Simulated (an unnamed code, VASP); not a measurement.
Y: VASP beside the unnamed code

```xyz
2
Lattice="0.0000 3.2372 3.2372 3.2372 0.0000 3.2372 3.2372 3.2372 0.0000" Properties=species:S:1:pos:R:3 pbc="T T T"
Y    -0.8093   -0.8093   -0.8093
Y     0.8093    0.8093    0.8093
```

Change from the starting cell: volume scaled by 0.76, LAPW.

Alike in both runs: task single point; functional PBE; k mesh 11 × 11 × 11; occupations fermi-dirac, width 0.1 eV; no spin polarisation.

```csv
,VASP,unnamed code
version,VASP 6.6.1,unnamed code
potentials or method,"VASP PAW PBE potentials, release 64 (Y_sv), cutoff 520 eV","all-electron LAPW, scalar-relativistic"
```

|  | VASP | unnamed code | unnamed code less VASP |
| --- | --- | --- | --- |
| pressure (GPa) | 3.8 | 3.7 | -0.11 |

The unnamed code ran all-electron here, and VASP with PAW potentials.

Cost of the runs:

|  | VASP | unnamed code |
| --- | --- | --- |
| wall time | not given | 23 s |
| run on | 1 core | 1 thread |
| processor | Intel Xeon 8481C | Arm Neoverse V1 |
| launch command | `mpirun -np 1 vasp_std > vasp.out` | `dft run input.yaml --threads 1 --pin off --max-ram 2048MiB --backend cpu --events-out ev --progress --plain --runs-dir out` |

Each run was timed once on a shared host, so it is rough. A time includes anything else that the run computed. The unnamed code was a development build.
